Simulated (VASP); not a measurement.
# Ag in VASP: single point with PBE+D3(BJ)

Aim: the single point of Ag with PBE+D3(BJ).

All numbers are computed with VASP 6.6.1; they aren't measurements. Logs are shortened: lines on timing, memory, paths and dates and some standing lists are left out, and cuts for length are marked.

## Step 1: The cell of the first run

The cell holds a slab with vacuum, 4 atoms: a = 2.894 Å, b = 2.894 Å, c = 30.956 Å, α = 90.00°, β = 90.00°, γ = 120.00°.

## Step 2: Single point, PBE+D3(BJ)

The input, INCAR:

```
SYSTEM = Ag
  ALGO = Normal
  DIPOL = 0.5 0.5 0.340
  EDIFF = 1E-6
  ENCUT = 400
  GGA = PE
  GGA_COMPAT = .False.
  IDIPOL = 3
  ISIF = 2
  ISMEAR = 1
  IVDW = 12
  LASPH = .True.
  LCHARG = .True.
  LDIPOL = .True.
  LELF = .True.
  LREAL = .False.
  LVACPOTAV = .True.
  LVHAR = .True.
  LWAVE = .False.
  NBANDS = 30
  NELM = 120
  NELMDL = -8
  PREC = Accurate
  SIGMA = 0.1
```

The input, KPOINTS:

```
k-points
0
Gamma
  15 15 1
  0 0 0
```

The input, POSCAR:

```
Ag
1.0
    2.8939869314      0.0000000000      0.0000000000
   -1.4469934657      2.5062662008      0.0000000000
    0.0000000000      0.0000000000     30.9562153579
Ag
4
Direct
    0.0000000000      0.0000000000      0.2259667653
    0.6666666667      0.3333333333      0.3018920487
    0.3333333333      0.6666666667      0.3778007537
    1.0000000000      0.0000000000      0.4537279599
```

Potentials or basis: VASP PAW PBE potentials, release 64 (Ag).

Command:

```
> cat potpaw_PBE.64/Ag/POTCAR > POTCAR
> mpirun -np 1 vasp_std > vasp.out
```

OUTCAR:

```text
SYSTEM = Ag
   EDIFF = 1E-6
   ENCUT = 400
   GGA = PE
   ISIF = 2
   ISMEAR = 1
   IVDW = 12
   LASPH = .True.
   LREAL = .False.
   NELM = 120
   NELMDL = -8
   PREC = Accurate
 IVDW          = 12

 ion  position               nearest neighbor table
   1  0.000  0.000  0.226-   2 2.88   2 2.88   2 2.88
   2  0.667  0.333  0.302-   3 2.88   3 2.88   3 2.88   1 2.88   1 2.88   1 2.88
   3  0.333  0.667  0.378-   2 2.88   2 2.88   2 2.88   4 2.88   4 2.88   4 2.88
   4  0.000  0.000  0.454-   3 2.88   3 2.88   3 2.88

  LATTYP: Found a hexagonal cell.
 ALAT       =     2.8939869314
 C/A-ratio  =    10.6967364027

  Lattice vectors:

 A1 = (   2.8939869314,   0.0000000000,   0.0000000000)
 A2 = (  -1.4469934657,   2.5062662008,   0.0000000000)
 A3 = (   0.0000000000,   0.0000000000,  30.9562153579)

Analysis of symmetry for initial positions (statically):
=====================================================================
 Subroutine PRICEL returns:
 Original cell was already a primitive cell.

 Routine SETGRP: Setting up the symmetry group for a
 hexagonal supercell.

 Subroutine GETGRP returns: Found 12 space group operations
 (whereof  6 operations were pure point group operations)
 out of a pool of 24 trial point group operations.

The static configuration has the point symmetry C_3v.
 The point group associated with its full space group is D_3d.

Analysis of symmetry for dynamics (positions and initial velocities):
=====================================================================
 Subroutine PRICEL returns:
 Original cell was already a primitive cell.

 Routine SETGRP: Setting up the symmetry group for a
 hexagonal supercell.

 Subroutine GETGRP returns: Found 12 space group operations
 (whereof  6 operations were pure point group operations)
 out of a pool of 24 trial point group operations.

The dynamic configuration has the point symmetry C_3v.
 The point group associated with its full space group is D_3d.

 Subroutine INISYM returns: Found 12 space group operations
 (whereof  6 operations are pure point group operations),
 and found     1 'primitive' translations

----------------------------------------------------------------------------------------

                                     Primitive cell

  volume of cell :     224.5286

  direct lattice vectors                    reciprocal lattice vectors
     2.893986931  0.000000000  0.000000000     0.345544062  0.199499957  0.000000000
    -1.446993466  2.506266201  0.000000000     0.000000000  0.398999915  0.000000000
     0.000000000  0.000000000 30.956215358     0.000000000  0.000000000  0.032303691

  length of vectors
     2.893986931  2.893986931 30.956215358     0.398999915  0.398999915  0.032303691

  position of ions in fractional coordinates (direct lattice)
     0.000000000  0.000000000  0.225966765
     0.666666667  0.333333333  0.301892049
     0.333333333  0.666666667  0.377800754
     0.000000000  0.000000000  0.453727960

  ion indices of the primitive-cell ions
   primitive index   ion index
                 1           1
                 2           2
                 3           3
                 4           4

----------------------------------------------------------------------------------------

 KPOINTS: k-points

Automatic generation of k-mesh.
 Grid dimensions read from file:
 generate k-points for:   15   15    1

 Generating k-lattice:

  Cartesian coordinates                     Fractional coordinates (reciprocal lattice)
     0.023036271  0.013299997  0.000000000     0.066666667  0.000000000  0.000000000
     0.000000000  0.026599994  0.000000000     0.000000000  0.066666667  0.000000000
     0.000000000  0.000000000  0.032303691     0.000000000  0.000000000  1.000000000

  Length of vectors
     0.026599994  0.026599994  0.032303691

  Shift w.r.t. Gamma in fractional coordinates (k-lattice)
     0.000000000  0.000000000  0.000000000

 Subroutine IBZKPT returns following result:
 ===========================================

 Found     27 irreducible k-points:

 Following reciprocal coordinates:
            Coordinates               Weight
  0.000000  0.000000  0.000000      1.000000
  0.066667  0.000000  0.000000      6.000000
  0.133333  0.000000  0.000000      6.000000
  0.200000 -0.000000  0.000000      6.000000
  0.266667  0.000000  0.000000      6.000000
  0.333333  0.000000  0.000000      6.000000
[... 16 lines left out ...]
  0.333333  0.200000  0.000000     12.000000
  0.400000  0.200000  0.000000      6.000000
 [... further k-points ...]
   k-points           NKPTS =     27   k-points in BZ     NKDIM =     27   number of bands    NBANDS=     30
   number of dos      NEDOS =    301   number of ions     NIONS =      4
   total plane-waves  NPLWV =  84000
   dimension x,y,z NGX =    20 NGY =   20 NGZ =  210
   dimension x,y,z NGXF=    40 NGYF=   40 NGZF=  420
   ions per type =               4
   NGX,Y,Z   is equivalent  to a cutoff of  11.49, 11.49, 11.28 a.u.
   NGXF,Y,Z  is equivalent  to a cutoff of  22.98, 22.98, 22.56 a.u.
 SYSTEM =  Ag
   PREC   = accura    normal or accurate (medium, high low for compatibility)
   ISTART =      0    job   : 0-new  1-cont  2-samecut
   ICHARG =      2    charge: 1-file 2-atom 10-const
   ISPIN  =      1    spin polarized calculation?
   LNONCOLLINEAR =      F non collinear calculations
   LSORBIT =      F    spin-orbit coupling
   LASPH  =      T    aspherical Exc in radial PAW
   ENCUT  =  400.0 eV  29.40 Ry    5.42 a.u.   4.72  4.72 50.48*2*pi/ulx,y,z
   NELM   =    120;   NELMIN=  2; NELMDL= -8     # of ELM steps
   EDIFF  = 0.1E-05   stopping-criterion for ELM
   LREAL  =      F    real-space projection
   EDIFFG = 0.1E-04   stopping-criterion for IOM
   NSW    =      0    number of steps for IOM
   IBRION =     -1    ionic relax: 0-MD 1-quasi-New 2-CG
   NFREE  =      0    steps in history (QN), initial steepest desc. (CG)
   ISIF   =      2    stress and relaxation
   ISYM   =      2    0-nonsym 1-usesym 2-fastsym
   POTIM  = 0.5000    time-step for ionic-motion
   TEBEG  =    0.0;   TEEND  =   0.0 temperature during run
   PSTRESS=    0.0 pullay stress
   NELECT =      44.0000    total number of electrons
   NUPDOWN=      -1.0000    fix difference up-down
   EMIN   =  10.00;   EMAX   =-10.00  energy-range for DOS
   EFERMI =   0.00;   METHOD = LEGACY
   ISMEAR =     1;   SIGMA  =   0.10  broadening in eV -4-tet -1-fermi 0-gaus
   EFERMI_NEDOS =   21; number of points for ismear=-14 and -15
   IALGO  =     38    algorithm
   IMIX   =      4    mixing-type and parameters
     AMIX     =   0.40;   BMIX     =  1.00
     AMIX_MAG =   1.60;   BMIX_MAG =  1.00
  volume/ion in A,a.u.               =      56.13       378.80
  Fermi-wavevector in a.u.,A,eV,Ry     =   0.950901  1.796942 12.302554  0.904212
  Thomas-Fermi vector in A             =   2.079321
   LORBIT       =      0    0 simple, 1 ext, 2 COOP (PROOUT), +10 PAW based schemes
   GGA     = PE    functional components
   LHFCALC =     F    Hartree Fock is set to
   AEXX    =    0.0000 exact exchange contribution
   IVDW    =    12    specifies the selected vdW correction
   LEPSILON=     F    determine dielectric tensor
   LRPA    =     F    only Hartree local field effects (RPA)
 non-spin polarized calculation
 Methfessel and Paxton  Order N= 1 SIGMA  =   0.10
  energy-cutoff  :      400.00
  volume of cell :      224.53
 maximum number of plane-waves:      4109
 NGX is ok and might be reduce to    20

 dipolmoment           0.000000      0.000000     -0.000127 electrons x Angstroem

 number of electron      43.9999999 magnetization

 dipolmoment           0.000000      0.000000      0.000343 electrons x Angstroem

 Free energy of the ion-electron system (eV)
  ---------------------------------------------------
  ext. energy  EPLUGINS =         0.00000000
  ---------------------------------------------------
  free energy    TOTEN  =       -10.16813686 eV

  energy without entropy =      -10.16566514  energy(sigma->0) =      -10.16731295

 E-fermi :  -0.4662     XC(G=0):  -4.2758

 val. band max:       -0.5295851293   @ k =   0.4000   0.0667   0.0000
 cond. band min:      -0.4620528981   @ k =   0.1333   0.0667   0.0000
 fundamental gap:      0.0675322312
 Fermi energy:        -0.4662354633

 k-point     1 :       0.0000    0.0000    0.0000
  band No.  band energies     occupation
      1      -7.9706      2.00000
      2      -7.0692      2.00000
      3      -6.7487      2.00000
      4      -6.5795      2.00000
      5      -5.3650      2.00000
      6      -5.3624      2.00000
[... 22 lines left out ...]
     29       4.4397      0.00000
     30       5.3831      0.00000

 k-point     2 :       0.0667    0.0000    0.0000
  band No.  band energies     occupation
      1      -7.8501      2.00000
      2      -6.9648      2.00000
      3      -6.6608      2.00000
      4      -6.4894      2.00000
      5      -5.4250      2.00000
      6      -5.4038      2.00000
[... 22 lines left out ...]
     29       4.5366      0.00000
     30       5.4886      0.00000

 k-point     3 :       0.1333    0.0000    0.0000
  band No.  band energies     occupation
      1      -7.5099      2.00000
      2      -6.6960      2.00000
      3      -6.4253      2.00000
      4      -6.2607      2.00000
      5      -5.6076      2.00000
      6      -5.4916      2.00000
[... 22 lines left out ...]
     29       4.8295      0.00000
     30       5.8050      0.00000

 k-point     4 :       0.2000   -0.0000    0.0000
  band No.  band energies     occupation
      1      -7.0429      2.00000
      2      -6.4501      2.00000
      3      -6.2023      2.00000
      4      -6.0261      2.00000
      5      -5.7613      2.00000
      6      -5.5666      2.00000
[... 22 lines left out ...]
     29       5.3243      0.00000
     30       6.3145      0.00000

 k-point     5 :       0.2667    0.0000    0.0000
  band No.  band energies     occupation
      1      -6.6957      2.00000
      2      -6.4611      2.00000
      3      -6.2372      2.00000
      4      -6.0425      2.00000
      5      -5.8783      2.00000
      6      -5.6570      2.00000
[... 22 lines left out ...]
     29       6.0278      0.00000
     30       7.0058      0.00000
[... 526 lines left out ...]
     29       7.1591      0.00000
     30       7.6712      0.00000

 k-point    22 :       0.2667    0.2000    0.0000
  band No.  band energies     occupation
      1      -6.3809      2.00000
      2      -6.3199      2.00000
      3      -6.1976      2.00000
      4      -5.9412      2.00000
      5      -5.7421      2.00000
      6      -5.7149      2.00000
[... 22 lines left out ...]
     29       7.1256      0.00000
     30       7.7155      0.00000

 k-point    23 :       0.3333    0.2000    0.0000
  band No.  band energies     occupation
      1      -6.4723      2.00000
      2      -6.3328      2.00000
      3      -6.2689      2.00000
      4      -5.9788      2.00000
      5      -5.7853      2.00000
      6      -5.7616      2.00000
[... 22 lines left out ...]
     29       7.1217      0.00000
     30       7.8650      0.00000

 k-point    24 :       0.4000    0.2000    0.0000
  band No.  band energies     occupation
      1      -6.5065      2.00000
      2      -6.3344      2.00000
      3      -6.2969      2.00000
      4      -5.9792      2.00000
      5      -5.8363      2.00000
      6      -5.7800      2.00000
[... 22 lines left out ...]
     29       6.7091      0.00000
     30       7.6280      0.00000

 [... further k-points ...]

------------------------ aborting loop because EDIFF is reached ----------------------------------------

 Edisp (eV)   -1.79010

 E8    (eV) :    -0.8099

  FORCE on cell =-STRESS in cart. coord.  units (eV):
  Direction    XX          YY          ZZ          XY          YZ          ZX
  --------------------------------------------------------------------------------------
  -------------------------------------------------------------------------------------
  Total      -1.34425    -1.34425    -0.24247     0.00000     0.00000    -0.00000
  in kB      -9.59225    -9.59225    -1.73018     0.00000     0.00000    -0.00000
  external pressure =       -6.97 kB  Pullay stress =        0.00 kB

 VOLUME and BASIS-vectors are now :
 -----------------------------------------------------------------------------
  energy-cutoff  :      400.00
  volume of cell :      224.53
      direct lattice vectors                 reciprocal lattice vectors
     2.893986931  0.000000000  0.000000000     0.345544062  0.199499957  0.000000000
    -1.446993466  2.506266201  0.000000000     0.000000000  0.398999915  0.000000000
     0.000000000  0.000000000 30.956215358     0.000000000  0.000000000  0.032303691

 POSITION                                       TOTAL-FORCE (eV/Angst)
 -----------------------------------------------------------------------------------
      0.00000      0.00000      6.99508        -0.000000      0.000000      0.006607
      1.44699      0.83542      9.34544        -0.000000      0.000000      0.000100
     -0.00000      1.67084     11.69528         0.000000     -0.000000     -0.000100
      0.00000      0.00000     14.04570         0.000000     -0.000000     -0.006607
 -----------------------------------------------------------------------------------
    total drift:                               -0.000000     -0.000000      0.055433

  FREE ENERGIE OF THE ION-ELECTRON SYSTEM (eV)
  ---------------------------------------------------
  free  energy   TOTEN  =       -11.9582335608 eV

  energy  without entropy=      -11.9557618334  energy(sigma->0) =      -11.95740965

 vacuum level on the upper side and lower side of the slab         3.953         3.945
```

Wall time 4 min (1 thread of Intel Xeon 8481C, shared host); peak memory 0.32 GiB.

What came out:

- Free energy: -11.9582 eV
- Largest force: 0.007 eV/Å
- Band gap on the k mesh: zero (bands 22 and 23 overlap by 6.54 eV)
- Dispersion energy per atom: -0.448 eV

Forces on the atoms (eV/Å):
```
Ag   0.000  0.000  0.007
Ag   0.000  0.000  0.000
Ag   0.000  0.000  0.000
Ag   0.000  0.000 -0.007
```

The gap in the log of VASP goes by the Fermi energy; the results here count the filled bands.